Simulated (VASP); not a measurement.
Sc2As3Se3:

```
Sc As Se
1.0
     4.52777    0.00000    0.00000
     0.00000    4.62464    0.00000
     0.00000    0.00000    8.76450
Sc As Se
2 3 3
Cartesian
  0.0000 0.0000 2.1558
  0.0000 0.0000 6.6087
  2.2639 2.3123 2.2120
  2.2639 2.3123 6.5525
  0.0000 2.3123 4.3822
  0.0000 2.3123 0.0000
  2.2639 0.0000 4.3822
  2.2639 0.0000 0.0000
```

The cell was generated, and may not be a known phase.

- Program: VASP 6.6.1
- Task: relaxation of cell and atoms
- Functional: PBE
- Potentials or basis: VASP PAW PBE potentials, release 64 (Sc_sv, As, Se)
- Cutoff: 600 eV
- k mesh: 4 × 4 × 2
- Occupations: gaussian, width 0.2 eV
- Spin: no spin polarisation

At the start: pressure -7.6 GPa; volume 22.94 Å³/atom.

Q: How do energy, volume and symmetry change on relaxing?

A: Over 20 steps the energy falls by 318.4 meV/atom and the volume is 20.96 Å³/atom (-8.6 %); space group Pmmm (No. 47, to 0.1 Å) before and after.

The path:
| step | energy change (eV) | largest force (eV/Å) | pressure (GPa) | volume (Å³) |
| --- | --- | --- | --- | --- |
| 1 | 0.0000 | 0.2764 | -7.63 | 183.52 |
| 2 | -0.7795 | 0.1814 | 2.45 | 155.92 |
| 3 | -0.7845 | 0.1912 | 1.47 | 157.75 |
| 4 | -1.1423 | 0.0556 | 2.30 | 155.79 |
| 5 | -1.6959 | 0.4929 | 8.33 | 147.75 |
| 6 | -1.8580 | 0.5182 | 6.38 | 151.10 |
| 7 | -1.9474 | 0.5438 | 4.19 | 156.02 |
| 8 | -2.0504 | 0.4392 | 2.50 | 158.64 |
| 9 | -2.1414 | 0.2553 | -0.23 | 163.67 |
| 10 | -2.1458 | 0.2129 | -0.87 | 164.99 |
| 11 | -2.1973 | 0.1525 | -0.73 | 164.90 |
| 12 | -2.3597 | 0.1907 | -0.34 | 164.49 |
| 13 | -2.4649 | 0.5310 | 1.25 | 163.06 |
| 14 | -2.4738 | 0.4324 | 0.91 | 163.40 |
| 15 | -2.5174 | 0.3445 | 0.09 | 166.04 |
| 16 | -2.5291 | 0.1780 | -0.97 | 169.54 |
| 17 | -2.5320 | 0.2221 | -0.63 | 168.35 |
| 18 | -2.5440 | 0.0681 | 0.54 | 166.56 |
| 19 | -2.5446 | 0.0962 | 0.33 | 166.87 |
| 20 | -2.5475 | 0.0263 | -0.03 | 167.72 |

Final structure:
```
Sc As Se
1.0
     3.76535    0.00000    0.00000
     0.00000    5.79430    0.00000
     0.00000    0.00000    7.68730
Sc As Se
2 3 3
Direct
  0.00000 0.00000 0.24986
  0.00000 0.00000 0.75014
  0.50000 0.50000 0.25714
  0.50000 0.50000 0.74286
  0.00000 0.50000 0.50000
  0.00000 0.50000 0.00000
  0.50000 0.00000 0.50000
  0.50000 0.00000 0.00000
```

Caveat: a cell axis changed by over 15 % at a fixed basis, so the end point is rough; an odd number of electrons without spin polarisation forces a metal; a magnetic or distorted state may lie lower.

Run time: the PBE cell relaxation behind this (8 atoms in its input) took 15 min (wall time) on one MPI rank of Intel Xeon 6975P-C (Granite Rapids). Launch command: `mpirun -np 1 vasp_std > vasp.out`. The host was shared with other jobs, which can slow a run.
